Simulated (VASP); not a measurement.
Crystal: NaZr3.

```
CELL_PARAMETERS angstrom
5.87411 0.00000 0.00000
-2.93706 5.08713 0.00000
0.00000 0.00000 4.71488
ATOMIC_POSITIONS crystal
Na 0.33333 0.66667 0.25000
Na 0.66667 0.33333 0.75000
Zr 0.83300 0.66600 0.25000
Zr 0.16700 0.83300 0.75000
Zr 0.33400 0.16700 0.25000
Zr 0.16700 0.33400 0.75000
Zr 0.83300 0.16700 0.25000
Zr 0.66600 0.83300 0.75000
```

- Program: VASP 6.6.1
- Task: relaxation of cell and atoms
- Functional: PBE
- Potentials or basis: VASP PAW PBE potentials, release 64 (Na_pv, Zr_sv)
- Cutoff: 600 eV
- k mesh: 3 × 3 × 4
- Occupations: gaussian, width 0.1 eV
- Spin: no spin polarisation

At the start: pressure 31.1 GPa; volume 17.61 Å³/atom.

Task: How do energy, volume and symmetry change on relaxing?

Result: Over 9 steps the energy falls by 476.8 meV/atom and the volume is 23.83 Å³/atom (+35.3 %); space group P6_3/mmc (No. 194, to 0.1 Å) before and after.

Step by step:
| step | energy change (eV) | largest force (eV/Å) | pressure (GPa) | volume (Å³) |
| --- | --- | --- | --- | --- |
| 1 | 0.0000 | 0.2755 | 31.15 | 140.89 |
| 2 | -2.7392 | 0.4957 | -8.12 | 222.86 |
| 3 | -3.7390 | 0.3282 | 0.02 | 188.31 |
| 4 | -3.7379 | 0.3198 | 0.38 | 187.28 |
| 5 | -3.7643 | 0.2462 | 0.37 | 187.62 |
| 6 | -3.8083 | 0.0494 | 0.47 | 188.63 |
| 7 | -3.8117 | 0.0250 | 0.55 | 189.00 |
| 8 | -3.8095 | 0.0274 | -0.73 | 192.81 |
| 9 | -3.8146 | 0.0014 | -0.01 | 190.63 |

Final structure:
```yaml
crystal:
  lattice:
    - [6.43863, 0.00000, 0.00000]
    - [-3.21931, 5.57601, 0.00000]
    - [0.00000, 0.00000, 5.30973]
  atoms:
    - { symbol: Na, position: [0.33333, 0.66667, 0.25000] }
    - { symbol: Na, position: [0.66667, 0.33333, 0.75000] }
    - { symbol: Zr, position: [0.83877, 0.67755, 0.25000] }
    - { symbol: Zr, position: [0.16123, 0.83877, 0.75000] }
    - { symbol: Zr, position: [0.32245, 0.16123, 0.25000] }
    - { symbol: Zr, position: [0.16123, 0.32245, 0.75000] }
    - { symbol: Zr, position: [0.83877, 0.16123, 0.25000] }
    - { symbol: Zr, position: [0.67755, 0.83877, 0.75000] }
```

Caveat: the k points lie up to 0.38 Å⁻¹ apart in the final cell; the volume moved by over 15 % at a fixed basis, so the end points are rough.

Run time: the PBE cell relaxation behind this (8 atoms in its input) needed 7.1 min of wall time on one MPI rank of AMD EPYC 9R45 (Zen 5). Launch command: `mpirun -np 1 vasp_std > vasp.out`. The host was shared with other jobs, which can slow a run.
